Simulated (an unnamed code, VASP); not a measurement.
## Two plane-wave programs on Al2GaP3

```
Al Ga P
1.0
     3.59961    0.00000    0.00000
     0.00000    3.59961    0.00000
     0.00000    0.00000    7.89968
Al Ga P
2 1 3
Direct
  0.00000 0.00000 0.91625
  0.50000 0.50000 0.60649
  0.50000 0.50000 0.23542
  0.00000 0.00000 0.56345
  0.00000 0.00000 0.26328
  0.50000 0.50000 0.91511
```

Change from the starting cell: species swapped into the MnAl2Cr3 type (P4mm, No. 99).

Alike in both runs: functional PBE; k mesh 10 × 10 × 6; occupations gaussian, width 0.1 eV; no spin polarisation.

The unnamed code relaxed the structure, and its values are those at the end. VASP's run is a single point on that final structure, the one shown.

|  | VASP | unnamed code |
| --- | --- | --- |
| version | VASP 6.6.1 | unnamed code |
| potentials or method | VASP PAW PBE potentials, release 64 (Al, Ga_d, P) | scalar-relativistic, plane waves, PAW |
| plane-wave cutoff (eV) | 520 | 420 |
| valence electrons in the cell | 34 | 34 |

```tsv
	VASP	unnamed code	unnamed code less VASP
gap on the k mesh at the Fermi level (eV)	none	none	-
pressure (GPa)	0.0	0.0	+0.04
rms of the force components (eV/Å)	0.006	0.002	-0.0047
```

A gap of «none» marks a metal or a gap that the smearing closes. The functional is the same, so the differences come from potentials, cutoffs and numerics.

Cost of the runs:

|  | unnamed code | VASP |
| --- | --- | --- |
| wall time | 269 s | not given |
| run on | 1 thread | 1 core |
| processor | Intel Xeon at 2.5 GHz (Skylake/Cascade Lake) | Intel Xeon Platinum 8559C (Emerald Rapids) |
| launch command | `dft run input.yaml --threads 1 --pin off --max-ram 2560MiB --backend cpu --events-out ev --progress --plain --runs-dir out` | `mpirun -np 1 vasp_std > vasp.out` |

Each time is that of a single run on a shared host, so it is rough. The unnamed code's time covers its whole relaxation, of 6 steps. The unnamed code was a development build.
